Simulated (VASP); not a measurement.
# ScF in VASP: further runs

The runs below take ScF through single point, with PBE.

All numbers are computed with VASP 6.6.1; they aren't measurements. Logs are shortened: lines on timing, memory, paths and dates and some standing lists are left out, and cuts for length are marked.

### Step 1. The cell of the first run

The structure is monoclinic, space group C2/m (No. 12). The conventional cell has a = 5.705 Å, b = 3.446 Å, c = 4.048 Å, α = 90.00°, β = 91.03°, γ = 90.00°. Within 2.7 Å of Sc (site symmetry 2/m) lie 2 F at 2.02 Å. Within 2.7 Å of F (site symmetry 2/m) lie 2 Sc at 2.02 Å.

The cell was generated, and may not be a known phase.

### Step 2. Single point, PBE

Contents of INCAR:

```
  ALGO = Normal
  EDIFF = 1E-6
  ENCUT = 600
  GGA = PE
  GGA_COMPAT = F
  ISIF = 2
  ISMEAR = 0
  LASPH = T
  LCHARG = F
  LREAL = F
  LWAVE = F
  NBANDS = 16
  NELM = 120
  PREC = Accurate
  SIGMA = 0.2
```

Contents of KPOINTS:

```
k-points
0
Gamma
  7 7 5
```

Contents of POSCAR:

```
ScF
1.0
    2.7654128017     -1.7232240051      0.6991044357
    2.7654128017      1.7232240051      0.6991044357
   -1.0623618955      0.0000000000      3.9062954221
Sc F
1 1
Direct
    0.0000000000      0.0000000000      0.5000000000
    0.0000000000      0.0000000000      0.0000000000
```

Potentials or basis: VASP PAW PBE potentials, release 64 (Sc_sv, F).

Command:

```console
$ cat potpaw_PBE.64/Sc_sv/POTCAR potpaw_PBE.64/F/POTCAR > POTCAR
$ mpirun -np 1 vasp_std > vasp.out
```

OUTCAR:

```text
EDIFF = 1E-6
   ENCUT = 600
   GGA = PE
   ISIF = 2
   ISMEAR = 0
   LASPH = T
   LREAL = F
   NELM = 120
   PREC = Accurate

 ion  position               nearest neighbor table
   1  0.000  0.000  0.500-   2 2.02   2 2.02
   2  0.000  0.000  0.000-   1 2.02   1 2.02

  LATTYP: Found a base centered monoclinic cell.
 ALAT       =     5.7048242658
 B/A-ratio  =     0.6041286900
 C/A-ratio  =     0.7096063339
 COS(beta)  =    -0.0179232151

  Lattice vectors:

 A1 = (   2.7654128017,  -1.7232240051,   0.6991044357)
 A2 = (   2.7654128017,   1.7232240051,   0.6991044357)
 A3 = (  -1.0623618955,   0.0000000000,   3.9062954221)

Analysis of symmetry for initial positions (statically):
=====================================================================
 Subroutine PRICEL returns:
 Original cell was already a primitive cell.

 Routine SETGRP: Setting up the symmetry group for a
 base centered monoclinic supercell.

 Subroutine GETGRP returns: Found  4 space group operations
 (whereof  4 operations were pure point group operations)
 out of a pool of  4 trial point group operations.

The static configuration has the point symmetry C_2h.

Analysis of symmetry for dynamics (positions and initial velocities):
=====================================================================
 Subroutine PRICEL returns:
 Original cell was already a primitive cell.

 Routine SETGRP: Setting up the symmetry group for a
 base centered monoclinic supercell.

 Subroutine GETGRP returns: Found  4 space group operations
 (whereof  4 operations were pure point group operations)
 out of a pool of  4 trial point group operations.

The dynamic configuration has the point symmetry C_2h.

 Subroutine INISYM returns: Found  4 space group operations
 (whereof  4 operations are pure point group operations),
 and found     1 'primitive' translations

----------------------------------------------------------------------------------------

                                     Primitive cell

  volume of cell :      39.7900

  direct lattice vectors                    reciprocal lattice vectors
     2.765412802 -1.723224005  0.699104436     0.169173692 -0.290153804  0.046008728
     2.765412802  1.723224005  0.699104436     0.169173692  0.290153804  0.046008728
    -1.062361896  0.000000000  3.906295422    -0.060553576  0.000000000  0.239528783

  length of vectors
     3.332529962  3.332529962  4.048179433     0.339007037  0.339007037  0.247064310

  position of ions in fractional coordinates (direct lattice)
     0.000000000  0.000000000  0.500000000
     0.000000000  0.000000000  0.000000000

  ion indices of the primitive-cell ions
   primitive index   ion index
                 1           1
                 2           2

----------------------------------------------------------------------------------------

 KPOINTS: k-points

Automatic generation of k-mesh.
 Grid dimensions read from file:
 generate k-points for:    7    7    5

 Generating k-lattice:

  Cartesian coordinates                     Fractional coordinates (reciprocal lattice)
     0.024167670 -0.041450543  0.006572675     0.142857143 -0.000000000 -0.000000000
     0.024167670  0.041450543  0.006572675    -0.000000000  0.142857143 -0.000000000
    -0.012110715  0.000000000  0.047905757     0.000000000  0.000000000  0.200000000

  Length of vectors
     0.048429577  0.048429577  0.049412862

  Shift w.r.t. Gamma in fractional coordinates (k-lattice)
     0.000000000  0.000000000  0.000000000

 Subroutine IBZKPT returns following result:
 ===========================================

 Found     72 irreducible k-points:

 Following reciprocal coordinates:
            Coordinates               Weight
  0.000000  0.000000  0.000000      1.000000
  0.142857 -0.000000 -0.000000      4.000000
  0.285714 -0.000000  0.000000      4.000000
  0.428571 -0.000000  0.000000      4.000000
  0.142857  0.142857 -0.000000      2.000000
  0.285714  0.142857  0.000000      4.000000
[... 16 lines left out ...]
 -0.142857  0.000000  0.200000      4.000000
  0.142857  0.142857  0.200000      2.000000
 [... further k-points ...]
   k-points           NKPTS =     72   k-points in BZ     NKDIM =     72   number of bands    NBANDS=     16
   number of dos      NEDOS =    301   number of ions     NIONS =      2
   total plane-waves  NPLWV =  25088
   dimension x,y,z NGX =    28 NGY =   28 NGZ =   32
   dimension x,y,z NGXF=    56 NGYF=   56 NGZF=   64
   ions per type =               1   1
   NGX,Y,Z   is equivalent  to a cutoff of  13.97, 13.97, 13.14 a.u.
   NGXF,Y,Z  is equivalent  to a cutoff of  27.94, 27.94, 26.28 a.u.
 SYSTEM =  unknown system
   PREC   = accura    normal or accurate (medium, high low for compatibility)
   ISTART =      0    job   : 0-new  1-cont  2-samecut
   ICHARG =      2    charge: 1-file 2-atom 10-const
   ISPIN  =      1    spin polarized calculation?
   LNONCOLLINEAR =      F non collinear calculations
   LSORBIT =      F    spin-orbit coupling
   LASPH  =      T    aspherical Exc in radial PAW
   ENCUT  =  600.0 eV  44.10 Ry    6.64 a.u.   6.66  6.66  8.09*2*pi/ulx,y,z
   NELM   =    120;   NELMIN=  2; NELMDL= -5     # of ELM steps
   EDIFF  = 0.1E-05   stopping-criterion for ELM
   LREAL  =      F    real-space projection
   EDIFFG = 0.1E-04   stopping-criterion for IOM
   NSW    =      0    number of steps for IOM
   IBRION =     -1    ionic relax: 0-MD 1-quasi-New 2-CG
   NFREE  =      0    steps in history (QN), initial steepest desc. (CG)
   ISIF   =      2    stress and relaxation
   ISYM   =      2    0-nonsym 1-usesym 2-fastsym
   POTIM  = 0.5000    time-step for ionic-motion
   TEBEG  =    0.0;   TEEND  =   0.0 temperature during run
   PSTRESS=    0.0 pullay stress
   NELECT =      18.0000    total number of electrons
   NUPDOWN=      -1.0000    fix difference up-down
   EMIN   =  10.00;   EMAX   =-10.00  energy-range for DOS
   EFERMI =   0.00;   METHOD = LEGACY
   ISMEAR =     0;   SIGMA  =   0.20  broadening in eV -4-tet -1-fermi 0-gaus
   EFERMI_NEDOS =   21; number of points for ismear=-14 and -15
   IALGO  =     38    algorithm
   IMIX   =      4    mixing-type and parameters
     AMIX     =   0.40;   BMIX     =  1.00
     AMIX_MAG =   1.60;   BMIX_MAG =  1.00
  volume/ion in A,a.u.               =      19.90       134.26
  Fermi-wavevector in a.u.,A,eV,Ry     =   1.256727  2.374870 21.488540  1.579363
  Thomas-Fermi vector in A             =   2.390421
   LORBIT       =      0    0 simple, 1 ext, 2 COOP (PROOUT), +10 PAW based schemes
   GGA     = PE    functional components
   LHFCALC =     F    Hartree Fock is set to
   AEXX    =    0.0000 exact exchange contribution
   IVDW    =     0    specifies the selected vdW correction
   LEPSILON=     F    determine dielectric tensor
   LRPA    =     F    only Hartree local field effects (RPA)
 non-spin polarized calculation
 Gauss-broadening in eV      SIGMA  =   0.20
  energy-cutoff  :      600.00
  volume of cell :       39.79
 maximum number of plane-waves:      1348
   NGX = 13   NGY = 13   NGZ = 17

 number of electron      18.0000003 magnetization

 Free energy of the ion-electron system (eV)
  ---------------------------------------------------
  ext. energy  EPLUGINS =         0.00000000
  ---------------------------------------------------
  free energy    TOTEN  =       -12.63035070 eV

  energy without entropy =      -12.60357637  energy(sigma->0) =      -12.61696354

 E-fermi :   3.0433     XC(G=0):  -8.9456

 val. band max:        3.0417240552   @ k =  -0.2857   0.2857   0.0000
 cond. band min:       3.0480553557   @ k =  -0.2857   0.2857   0.0000
 fundamental gap:      0.0063313004
 Fermi energy:         3.0433234807

 k-point     1 :       0.0000    0.0000    0.0000
  band No.  band energies     occupation
      1     -47.4021      2.00000
      2     -26.2234      2.00000
      3     -25.8594      2.00000
      4     -25.8540      2.00000
      5     -22.6375      2.00000
      6      -4.0397      2.00000
[... 8 lines left out ...]
     15       9.6887      0.00000
     16      12.1081      0.00000

 k-point     2 :       0.1429   -0.0000   -0.0000
  band No.  band energies     occupation
      1     -47.3975      2.00000
      2     -26.2183      2.00000
      3     -25.8979      2.00000
      4     -25.8639      2.00000
      5     -22.6223      2.00000
      6      -4.0163      2.00000
[... 8 lines left out ...]
     15      10.4173      0.00000
     16      12.3867      0.00000

 k-point     3 :       0.2857   -0.0000    0.0000
  band No.  band energies     occupation
      1     -47.3871      2.00000
      2     -26.2070      2.00000
      3     -25.9872      2.00000
      4     -25.8824      2.00000
      5     -22.5881      2.00000
      6      -3.9616      2.00000
[... 8 lines left out ...]
     15      11.5746      0.00000
     16      12.0138      0.00000

 k-point     4 :       0.4286   -0.0000    0.0000
  band No.  band energies     occupation
      1     -47.3788      2.00000
      2     -26.1978      2.00000
      3     -26.0578      2.00000
      4     -25.8970      2.00000
      5     -22.5606      2.00000
      6      -4.1435      2.00000
[... 8 lines left out ...]
     15       9.3694      0.00000
     16      13.7817      0.00000

 k-point     5 :       0.1429    0.1429   -0.0000
  band No.  band energies     occupation
      1     -47.3965      2.00000
      2     -26.2174      2.00000
      3     -25.8985      2.00000
      4     -25.8713      2.00000
      5     -22.6199      2.00000
      6      -4.0135      2.00000
[... 8 lines left out ...]
     15      10.4653      0.00000
     16      12.4054      0.00000

 k-point     6 :       0.2857    0.1429    0.0000
  band No.  band energies     occupation
      1     -47.3884      2.00000
      2     -26.2086      2.00000
      3     -25.9658      2.00000
      4     -25.8869      2.00000
      5     -22.5937      2.00000
      6      -3.9725      2.00000
[... 8 lines left out ...]
     15      11.6336      0.00000
     16      12.7425      0.00000

 k-point     7 :       0.4286    0.1429   -0.0000
  band No.  band energies     occupation
      1     -47.3793      2.00000
      2     -26.1985      2.00000
      3     -26.0354      2.00000
      4     -25.9118      2.00000
      5     -22.5633      2.00000
      6      -4.0365      2.00000
[... 8 lines left out ...]
     15      10.4091      0.00000
     16      12.9628      0.00000

 k-point     8 :      -0.4286    0.1429    0.0000
  band No.  band energies     occupation
      1     -47.3760      2.00000
      2     -26.1948      2.00000
      3     -26.0548      2.00000
      4     -25.9280      2.00000
      5     -22.5517      2.00000
      6      -4.1174      2.00000
[... 8 lines left out ...]
     15       9.0303      0.00000
     16      12.3059      0.00000

 k-point     9 :      -0.2857    0.1429   -0.0000
  band No.  band energies     occupation
      1     -47.3810      2.00000
      2     -26.2002      2.00000
      3     -26.0126      2.00000
      4     -25.9208      2.00000
      5     -22.5677      2.00000
      6      -3.9919      2.00000
[... 8 lines left out ...]
     15      10.5759      0.00000
     16      12.7340      0.00000
[... 172 lines left out ...]
 k-point    19 :       0.2857   -0.0000    0.2000
  band No.  band energies     occupation
      1     -47.3854      2.00000
      2     -26.4156      2.00000
      3     -25.9854      2.00000
      4     -25.8810      2.00000
      5     -22.2376      2.00000
      6      -4.5529      2.00000
[... 8 lines left out ...]
     15      10.0125      0.00000
     16      11.9426      0.00000

 k-point    20 :       0.4286   -0.0000    0.2000
  band No.  band energies     occupation
      1     -47.3771      2.00000
      2     -26.4038      2.00000
      3     -26.0559      2.00000
      4     -25.8957      2.00000
      5     -22.2136      2.00000
      6      -4.5034      2.00000
[... 8 lines left out ...]
     15       9.4808      0.00000
     16      11.9395      0.00000

 k-point    21 :      -0.4286   -0.0000    0.2000
  band No.  band energies     occupation
      1     -47.3771      2.00000
      2     -26.4036      2.00000
      3     -26.0559      2.00000
      4     -25.8957      2.00000
      5     -22.2139      2.00000
      6      -4.5035      2.00000
[... 8 lines left out ...]
     15       9.4943      0.00000
     16      12.0729      0.00000

 k-point    22 :      -0.2857   -0.0000    0.2000
  band No.  band energies     occupation
      1     -47.3854      2.00000
      2     -26.4151      2.00000
      3     -25.9854      2.00000
      4     -25.8810      2.00000
      5     -22.2382      2.00000
      6      -4.5523      2.00000
[... 8 lines left out ...]
     15      10.0709      0.00000
     16      12.0142      0.00000

 k-point    23 :      -0.1429    0.0000    0.2000
  band No.  band energies     occupation
      1     -47.3957      2.00000
      2     -26.4296      2.00000
      3     -25.8964      2.00000
      4     -25.8626      2.00000
      5     -22.2681      2.00000
      6      -4.6141      2.00000
[... 8 lines left out ...]
     15       9.1337      0.00000
     16      14.0833      0.00000

 k-point    24 :       0.1429    0.1429    0.2000
  band No.  band energies     occupation
      1     -47.3948      2.00000
      2     -26.4290      2.00000
      3     -25.8971      2.00000
      4     -25.8699      2.00000
      5     -22.2652      2.00000
      6      -4.6121      2.00000
[... 8 lines left out ...]
     15       9.1250      0.00000
     16      14.2878      0.00000

 [... further k-points ...]
[... 5 lines left out ...]
  --------------------------------------------------------------------------------------
  -------------------------------------------------------------------------------------
  Total        0.0335841     -0.0862576      0.2964273      0.0000000      0.0000000     -0.0195809
  in kB        1.3522928     -3.4732349     11.9358883      0.0000000      0.0000000     -0.7884400
  external PRESSURE =       3.2716487 kB  Pullay stress =       0.0000000 kB

 VOLUME and BASIS-vectors are now :
 -----------------------------------------------------------------------------
  energy-cutoff  :      600.00
  volume of cell :       39.79
      direct lattice vectors                 reciprocal lattice vectors
     2.765412802 -1.723224005  0.699104436     0.169173692 -0.290153804  0.046008728
     2.765412802  1.723224005  0.699104436     0.169173692  0.290153804  0.046008728
    -1.062361896  0.000000000  3.906295422    -0.060553576  0.000000000  0.239528783

 POSITION                                       TOTAL-FORCE (eV/Angst)
 -----------------------------------------------------------------------------------
     -0.53118      0.00000      1.95315        -0.000000      0.000000      0.000000
      0.00000      0.00000      0.00000         0.000000      0.000000      0.000000
 -----------------------------------------------------------------------------------
    total drift:                               -0.000000      0.000000      0.000000

  FREE ENERGIE OF THE ION-ELECTRON SYSTEM (eV)
  ---------------------------------------------------
  free  energy   TOTEN  =       -12.6303507031 eV

  energy  without entropy=      -12.6035763687  energy(sigma->0) =      -12.61696354
```

Wall time 31 s (1 thread of Intel Xeon 8481C, shared host); peak memory 0.2 GiB.

Results:

```yaml
Free_energy: -12.6304 eV
Pressure: 0.3 GPa
Band_gap_on_the_k_mesh: zero (bands 9 and 10 overlap by 0.04 eV)
```

Stress tensor (GPa, compression positive):
```
 0.14  0.00 -0.08
 0.00 -0.35  0.00
-0.08  0.00  1.19
```

### Step 3. Single point, PBE

Contents of INCAR:

```
SYSTEM = ScF
ALGO = Normal
EDIFF = 1E-6
ENCUT = 600
GGA = PE
GGA_COMPAT = .False.
ISIF = 2
ISMEAR = 0
LASPH = .True.
LCHARG = .False.
LREAL = .False.
LWAVE = .False.
NBANDS = 26
NELM = 120
PREC = Accurate
SIGMA = 0.2
```

Contents of KPOINTS:

```
k-points
0
Gamma
  5 5 4
  0 0 0
```

Contents of POSCAR:

```
ScF
1.0
    4.2158004166      0.0000000000      0.0000000000
   -2.1079002083      3.6509902581      0.0000000000
    0.0000000000      0.0000000000      5.3475654501
Sc F
2 2
Direct
    0.3333333333      0.6666666667      0.5000000000
    0.6666666667      0.3333333333      0.5000000000
    0.0000000000      0.0000000000      0.7241593374
    0.0000000000      0.0000000000      0.2758406626
```

Potentials or basis: VASP PAW PBE potentials, release 64 (Sc_sv, F).

Command:

```console
$ cat potpaw_PBE.64/Sc_sv/POTCAR potpaw_PBE.64/F/POTCAR > POTCAR
$ mpirun -np 1 vasp_std > vasp.out
```

OUTCAR:

```text
SYSTEM = ScF
   EDIFF = 1E-6
   ENCUT = 600
   GGA = PE
   ISIF = 2
   ISMEAR = 0
   LASPH = .True.
   LREAL = .False.
   NELM = 120
   PREC = Accurate

 ion  position               nearest neighbor table
   1  0.333  0.667  0.500-   2 2.43   2 2.43   2 2.43
   2  0.667  0.333  0.500-   1 2.43   1 2.43   1 2.43
   3  0.000  0.000  0.724-
   4  0.000  0.000  0.276-

  LATTYP: Found a hexagonal cell.
[... 621 lines left out ...]

  FORCE on cell =-STRESS in cart. coord.  units (eV):
  Direction    XX          YY          ZZ          XY          YZ          ZX
  --------------------------------------------------------------------------------------
  -------------------------------------------------------------------------------------
  Total        0.1580617      0.1580617      0.1693999     -0.0000000      0.0000000     -0.0000000
  in kB        3.0767368      3.0767368      3.2974400     -0.0000000      0.0000000     -0.0000000
  external PRESSURE =       3.1503045 kB  Pullay stress =       0.0000000 kB

 VOLUME and BASIS-vectors are now :
 -----------------------------------------------------------------------------
  energy-cutoff  :      600.00
  volume of cell :       82.31
      direct lattice vectors                 reciprocal lattice vectors
     4.215800417  0.000000000  0.000000000     0.237202880  0.136949147  0.000000000
    -2.107900208  3.650990258  0.000000000     0.000000000  0.273898293  0.000000000
     0.000000000  0.000000000  5.347565450     0.000000000  0.000000000  0.187000984

 POSITION                                       TOTAL-FORCE (eV/Angst)
 -----------------------------------------------------------------------------------
     -0.00000      2.43399      2.67378         0.000000     -0.000000     -0.000000
      2.10790      1.21700      2.67378        -0.000000      0.000000      0.000000
      0.00000      0.00000      3.87249         0.000000     -0.000000      0.001287
      0.00000      0.00000      1.47508         0.000000      0.000000     -0.001287
 -----------------------------------------------------------------------------------
    total drift:                                0.000000     -0.000000     -0.000000

  FREE ENERGIE OF THE ION-ELECTRON SYSTEM (eV)
  ---------------------------------------------------
  free  energy   TOTEN  =       -17.9107392711 eV

  energy  without entropy=      -17.7511777652  energy(sigma->0) =      -17.83095852
```

It took 29 s on 1 thread of Intel Xeon 8481C, shared host; peak memory 0.24 GiB.

What came out:

| Quantity | Value |
| --- | --- |
| Free energy | -17.9107 eV |
| Pressure | 0.3 GPa |
| Band gap on the k mesh | zero (bands 18 and 19 overlap by 0.13 eV) |
